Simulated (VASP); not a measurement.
# LiTi8O16 (a cell with a defect) in VASP: a series of runs

The runs below take LiTi8O16 (a cell with a defect) through single point, with PBE.

Program: VASP 6.6.1. These are calculated values, not measurements. Logs are shortened: lines on timing, memory, paths and dates and some standing lists are left out, and cuts for length are marked.

### Step 1. The cell of the first run

The cell holds a defect, 25 atoms: a = 7.597 Å, b = 7.597 Å, c = 5.545 Å, α = 110.03°, β = 110.03°, γ = 90.00°.

### Step 2. Single point, PBE

INCAR

```
SYSTEM = LiTi8O16
PREC = Accurate
ENCUT = 520
EDIFF = 1E-6
ISMEAR = -1
SIGMA = 0.01
LREAL = Auto
LASPH = .True.
NELM = 100
ALGO = Normal
ISIF = 2
LWAVE = .False.
LCHARG = .False.
GGA = PE
NBANDS = 116
NELECT = 194.0
```

KPOINTS

```
regular mesh
0
Gamma
  1 1 1
  0 0 0
```

POSCAR

```
LiTi8O16
1.0
    0.0000000000     -7.5970067500      0.0000000000
    7.5970067500      0.0000000000      0.0000000000
   -1.8992516900      1.8992516900      4.8515712600
Ti O Li
8 16 1
Direct
   -0.0106884656     -0.0045826886     -0.0091159839
    0.3776749067      0.1200423032      0.4933801971
   -0.0088259144      0.5085081142     -0.0062604022
    0.3749340587      0.6214082947      0.4863920018
    0.5032511898     -0.0038229757     -0.0065634357
    0.8764018329      0.1227974967      0.5005075667
    0.5040989090      0.5101321693     -0.0035157241
    0.8772882413      0.6204165780      0.4932880379
    0.4750147411      0.2272421957      0.9061566136
    0.0987969025      0.1097767682      0.4079409703
    0.2716514440      0.0238181395      0.0809150588
    0.3884962431      0.3999257043      0.5788219261
    0.4833163736      0.7265415987      0.9027950096
    0.0972389956      0.6230426390      0.4008838695
    0.2715307621      0.5035502272      0.0801250010
    0.3907732739      0.8993337040      0.5839332939
    0.9955443007      0.2271694057      0.9067784711
    0.5994249188      0.1079772621      0.4029534887
    0.7723722434      0.0162129410      0.0841529495
    0.8756811180      0.4014735392      0.5863797854
    0.9972661432      0.7275881492      0.9058584931
    0.5990372732      0.6210387868      0.4002216410
    0.7713095022      0.5012008196      0.0809034301
    0.8773341337      0.8995788395      0.5865015406
    0.2544250750      0.2445308215      0.9935683941
```

Potentials or basis: VASP PAW PBE potentials, release 64 (Ti_sv, O, Li_sv).

Run with:

```sh
$ cat potpaw_PBE.64/Ti_sv/POTCAR potpaw_PBE.64/O/POTCAR potpaw_PBE.64/Li_sv/POTCAR > POTCAR
$ mpirun -np 1 vasp_gam > vasp.out
```

OUTCAR:

```text
SYSTEM = LiTi8O16
   PREC = Accurate
   ENCUT = 520
   EDIFF = 1E-6
   ISMEAR = -1
   LREAL = Auto
   LASPH = .True.
   NELM = 100
   ISIF = 2
   GGA = PE
   NELECT = 194.0

 ion  position               nearest neighbor table
   1  0.989  0.995  0.991-  19 1.88  21 1.93  24 1.96  17 1.97  11 2.02  10 2.03  25 2.76
   2  0.378  0.120  0.493-  16 1.90  18 1.91  10 2.00  11 2.00   9 2.00  12 2.01
   3  0.991  0.509  0.994-  21 1.89  23 1.90  14 1.98  20 1.98  15 2.02  17 2.03
   4  0.375  0.621  0.486-  12 1.91  22 1.92  15 1.97  16 1.98  14 2.00  13 2.02
   5  0.503  0.996  0.993-  19 1.92  13 1.93   9 1.97  11 1.97  18 1.99  16 1.99  25 2.67
   6  0.876  0.123  0.501-  24 1.91  10 1.92  17 1.98  18 1.98  20 2.01  19 2.02
   7  0.504  0.510  0.996-  13 1.88  23 1.93  22 1.96  15 1.98   9 2.03  12 2.03  25 2.76
   8  0.877  0.620  0.493-  20 1.90  14 1.91  22 2.00  24 2.00  23 2.00  21 2.01
   9  0.475  0.227  0.906-  25 1.89   5 1.97   2 2.00   7 2.03
  10  0.099  0.110  0.408-   6 1.92   2 2.00   1 2.03
  11  0.272  0.024  0.081-  25 1.89   5 1.97   2 2.00   1 2.02
  12  0.388  0.400  0.579-   4 1.91   2 2.01   7 2.03
  13  0.483  0.727  0.903-   7 1.88   5 1.93   4 2.02
  14  0.097  0.623  0.401-   8 1.91   3 1.98   4 2.00
  15  0.272  0.504  0.080-  25 1.85   4 1.97   7 1.98   3 2.02
  16  0.391  0.899  0.584-   2 1.90   4 1.98   5 1.99
  17  0.996  0.227  0.907-  25 1.85   1 1.97   6 1.98   3 2.03
  18  0.599  0.108  0.403-   2 1.91   6 1.98   5 1.99
  19  0.772  0.016  0.084-   1 1.88   5 1.92   6 2.02
  20  0.876  0.401  0.586-   8 1.90   3 1.98   6 2.01
  21  0.997  0.728  0.906-   3 1.89   1 1.93   8 2.01
  22  0.599  0.621  0.400-   4 1.92   7 1.96   8 2.00
  23  0.771  0.501  0.081-   3 1.90   7 1.93   8 2.00
  24  0.877  0.900  0.587-   6 1.91   1 1.96   8 2.00
  25  0.254  0.245  0.994-  17 1.85  15 1.85   9 1.89  11 1.89   5 2.67   1 2.76   7 2.76

  LATTYP: Found a base centered monoclinic cell.
 ALAT       =    10.7437899793
 B/A-ratio  =     1.0000000000
 C/A-ratio  =     0.5161543360
 COS(beta)  =    -0.4843512549

  Lattice vectors:

 A1 = (   0.0000000000,  -7.5970067500,   0.0000000000)
 A2 = (   7.5970067500,   0.0000000000,   0.0000000000)
 A3 = (  -1.8992516900,   1.8992516900,   4.8515712600)

Analysis of symmetry for initial positions (statically):
=====================================================================
 Subroutine PRICEL returns:
 Original cell was already a primitive cell.

 Routine SETGRP: Setting up the symmetry group for a
 base centered monoclinic supercell.

 Subroutine GETGRP returns: Found  1 space group operations
 (whereof  1 operations were pure point group operations)
 out of a pool of  4 trial point group operations.

The static configuration has the point symmetry C_1 .

Analysis of symmetry for dynamics (positions and initial velocities):
=====================================================================
 Subroutine PRICEL returns:
 Original cell was already a primitive cell.

 Routine SETGRP: Setting up the symmetry group for a
 base centered monoclinic supercell.

 Subroutine GETGRP returns: Found  1 space group operations
 (whereof  1 operations were pure point group operations)
 out of a pool of  4 trial point group operations.

The dynamic configuration has the point symmetry C_1 .

 Subroutine INISYM returns: Found  1 space group operations
 (whereof  1 operations are pure point group operations),
 and found     1 'primitive' translations

----------------------------------------------------------------------------------------

                                     Primitive cell

  volume of cell :     280.0061

  direct lattice vectors                    reciprocal lattice vectors
     0.000000000 -7.597006750  0.000000000     0.000000000 -0.131630790  0.051529698
     7.597006750  0.000000000  0.000000000     0.131630790  0.000000000  0.051529698
    -1.899251690  1.899251690  4.851571260     0.000000000  0.000000000  0.206118790

  length of vectors
     7.597006750  7.597006750  5.545453783     0.141357613  0.141357613  0.206118790

  position of ions in fractional coordinates (direct lattice)
     0.989311534  0.995417311  0.990884016
     0.377674907  0.120042303  0.493380197
     0.991174086  0.508508114  0.993739598
     0.374934059  0.621408295  0.486392002
     0.503251190  0.996177024  0.993436564
     0.876401833  0.122797497  0.500507567
[... 17 lines left out ...]
     0.877334134  0.899578840  0.586501541
     0.254425075  0.244530821  0.993568394

  ion indices of the primitive-cell ions
   primitive index   ion index
                 1           1
                 2           2
                 3           3
                 4           4
                 5           5
                 6           6
[... 17 lines left out ...]
                24          24
                25          25

----------------------------------------------------------------------------------------

 KPOINTS: regular mesh

Automatic generation of k-mesh.
 Grid dimensions read from file:
 generate k-points for:    1    1    1

 Generating k-lattice:

  Cartesian coordinates                     Fractional coordinates (reciprocal lattice)
     0.000000000 -0.131630790  0.051529698     1.000000000  0.000000000  0.000000000
     0.131630790  0.000000000  0.051529698     0.000000000  1.000000000  0.000000000
     0.000000000  0.000000000  0.206118790     0.000000000  0.000000000  1.000000000

  Length of vectors
     0.141357613  0.141357613  0.206118790

  Shift w.r.t. Gamma in fractional coordinates (k-lattice)
     0.000000000  0.000000000  0.000000000

 Subroutine IBZKPT returns following result:
 ===========================================

 Found      1 irreducible k-points:

 Following reciprocal coordinates:
            Coordinates               Weight
  0.000000  0.000000  0.000000      1.000000
   k-points           NKPTS =      1   k-points in BZ     NKDIM =      1   number of bands    NBANDS=    116
   number of dos      NEDOS =    301   number of ions     NIONS =     25
   total plane-waves  NPLWV = 151200
   dimension x,y,z NGX =    60 NGY =   60 NGZ =   42
   dimension x,y,z NGXF=   120 NGYF=  120 NGZF=   84
   ions per type =               8  16   1
   NGX,Y,Z   is equivalent  to a cutoff of  13.13, 13.13, 12.59 a.u.
   NGXF,Y,Z  is equivalent  to a cutoff of  26.26, 26.26, 25.18 a.u.
 SYSTEM =  LiTi8O16
   PREC   = accura    normal or accurate (medium, high low for compatibility)
   ISTART =      0    job   : 0-new  1-cont  2-samecut
   ICHARG =      2    charge: 1-file 2-atom 10-const
   ISPIN  =      1    spin polarized calculation?
   LNONCOLLINEAR =      F non collinear calculations
   LSORBIT =      F    spin-orbit coupling
   LASPH  =      T    aspherical Exc in radial PAW
   ENCUT  =  520.0 eV  38.22 Ry    6.18 a.u.  14.13 14.13 10.31*2*pi/ulx,y,z
   NELM   =    100;   NELMIN=  2; NELMDL= -5     # of ELM steps
   EDIFF  = 0.1E-05   stopping-criterion for ELM
   LREAL  =      T    real-space projection
   EDIFFG = 0.1E-04   stopping-criterion for IOM
   NSW    =      0    number of steps for IOM
   IBRION =     -1    ionic relax: 0-MD 1-quasi-New 2-CG
   NFREE  =      0    steps in history (QN), initial steepest desc. (CG)
   ISIF   =      2    stress and relaxation
   ISYM   =      2    0-nonsym 1-usesym 2-fastsym
   POTIM  = 0.5000    time-step for ionic-motion
   TEBEG  =    0.0;   TEEND  =   0.0 temperature during run
   PSTRESS=    0.0 pullay stress
   NELECT =     194.0000    total number of electrons
   NUPDOWN=      -1.0000    fix difference up-down
   EMIN   =  10.00;   EMAX   =-10.00  energy-range for DOS
   EFERMI =   0.00;   METHOD = LEGACY
   ISMEAR =    -1;   SIGMA  =   0.01  broadening in eV -4-tet -1-fermi 0-gaus
   EFERMI_NEDOS =   21; number of points for ismear=-14 and -15
   IALGO  =     38    algorithm
   IMIX   =      4    mixing-type and parameters
     AMIX     =   0.40;   BMIX     =  1.00
     AMIX_MAG =   1.60;   BMIX_MAG =  1.00
  volume/ion in A,a.u.               =      11.20        75.58
  Fermi-wavevector in a.u.,A,eV,Ry     =   1.448615  2.737485 28.551621  2.098485
  Thomas-Fermi vector in A             =   2.566436
   LORBIT       =      0    0 simple, 1 ext, 2 COOP (PROOUT), +10 PAW based schemes
   GGA     = PE    functional components
   LHFCALC =     F    Hartree Fock is set to
   AEXX    =    0.0000 exact exchange contribution
   IVDW    =     0    specifies the selected vdW correction
   LEPSILON=     F    determine dielectric tensor
   LRPA    =     F    only Hartree local field effects (RPA)
 non-spin polarized calculation
  energy-cutoff  :      520.00
  volume of cell :      280.01
 maximum number of plane-waves:      3769
 NGX is ok and might be reduce to    60

 number of electron     194.0000008 magnetization

 Free energy of the ion-electron system (eV)
  ---------------------------------------------------
  ext. energy  EPLUGINS =         0.00000000
  ---------------------------------------------------
  free energy    TOTEN  =      -225.52783269 eV

  energy without entropy =     -225.52783269  energy(sigma->0) =     -225.52783269

 E-fermi :   3.6427     XC(G=0): -10.6514

 val. band max:        3.3546059022   @ k =   0.0000   0.0000   0.0000
 cond. band min:       5.7988141858   @ k =   0.0000   0.0000   0.0000
 fundamental gap:      2.4442082836
 Fermi energy:         3.6426876622

 k-point     1 :       0.0000    0.0000    0.0000
  band No.  band energies     occupation
      1     -53.0503      2.00000
      2     -53.0136      2.00000
      3     -52.9931      2.00000
      4     -52.9913      2.00000
      5     -52.9580      2.00000
      6     -52.9490      2.00000
[... 101 lines left out ...]
    108       7.0681      0.00000
    109       7.1401      0.00000
 [bands above 109 left out]

------------------------ aborting loop because EDIFF is reached ----------------------------------------

  FORCE on cell =-STRESS in cart. coord.  units (eV):
  Direction    XX          YY          ZZ          XY          YZ          ZX
  --------------------------------------------------------------------------------------
  -------------------------------------------------------------------------------------
  Total      -11.6398518    -11.6940774      3.0056354     -0.4866625     -1.5263398      1.3018792
  in kB      -66.6025094    -66.9127850     17.1980590     -2.7846525     -8.7336217      7.4492720
  external PRESSURE =     -38.7724118 kB  Pullay stress =       0.0000000 kB

 VOLUME and BASIS-vectors are now :
 -----------------------------------------------------------------------------
  energy-cutoff  :      520.00
  volume of cell :      280.01
      direct lattice vectors                 reciprocal lattice vectors
     0.000000000 -7.597006750  0.000000000     0.000000000 -0.131630790  0.051529698
     7.597006750  0.000000000  0.000000000     0.131630790  0.000000000  0.051529698
    -1.899251690  1.899251690  4.851571260     0.000000000  0.000000000  0.206118790

 POSITION                                       TOTAL-FORCE (eV/Angst)
 -----------------------------------------------------------------------------------
      5.68025     -5.63387      4.80734         0.010799     -0.022457      0.021449
     -0.02509     -1.93215      2.39367         0.037265      0.013201     -0.011791
      1.97578     -5.64259      4.82120        -0.035650     -0.015950      0.005501
      3.79706     -1.92460      2.35977        -0.000221      0.019267      0.001614
      5.68118     -1.93642      4.81973         0.004915      0.019626      0.015881
     -0.01770     -5.70744      2.42825         0.023793      0.004830     -0.002989
[... 17 lines left out ...]
      5.72019     -5.55120      2.84545        -0.029246      0.007687     -0.026127
     -0.02933     -0.04583      4.82037        -0.000506     -0.004250     -0.001276
 -----------------------------------------------------------------------------------
    total drift:                               -0.021516      0.005283      0.005567

  FREE ENERGIE OF THE ION-ELECTRON SYSTEM (eV)
  ---------------------------------------------------
  free  energy   TOTEN  =      -225.5278326909 eV

  energy  without entropy=     -225.5278326909  energy(sigma->0) =     -225.52783269
```

Wall time 91 s (1 thread of Intel Xeon Platinum 8259CL at 2.50GHz (Skylake/Cascade Lake), shared host); peak memory 0.36 GiB.

Results:

* Free energy: -225.5278 eV
* Largest force: 0.043 eV/Å

Forces on the atoms (eV/Å):
```
Ti   0.011 -0.022  0.021
Ti   0.037  0.013 -0.012
Ti  -0.036 -0.016  0.006
Ti   0.000  0.019  0.002
Ti   0.005  0.020  0.016
Ti   0.024  0.005 -0.003
Ti  -0.021  0.017 -0.019
Ti   0.017  0.020 -0.006
O    0.006 -0.015  0.016
O    0.006 -0.022  0.018
O   -0.014  0.004 -0.034
O   -0.016  0.004 -0.012
O    0.019 -0.003  0.013
O    0.012 -0.027  0.026
O    0.007  0.012 -0.031
O   -0.030  0.007 -0.021
O    0.013  0.009  0.025
O    0.001 -0.017  0.019
O   -0.004  0.009 -0.014
O   -0.025  0.009 -0.021
O    0.020 -0.016  0.021
O    0.010 -0.022  0.036
O   -0.012  0.011 -0.016
O   -0.029  0.008 -0.026
Li  -0.001 -0.004 -0.001
```

Caveat: the k points lie up to 1.28 Å⁻¹ apart, too coarse for converged energies, forces and pressures; the cell carries a net charge on a neutralising background, which shifts energy and pressure; the cell is charged against a uniform background, so pressure and absolute levels hang on convention; the cutoff is under 1.25 times the usual one of these potentials, so pressure, stress and relaxed cells hold a basis-set (Pulay) error.

[end of part 1 of 3]
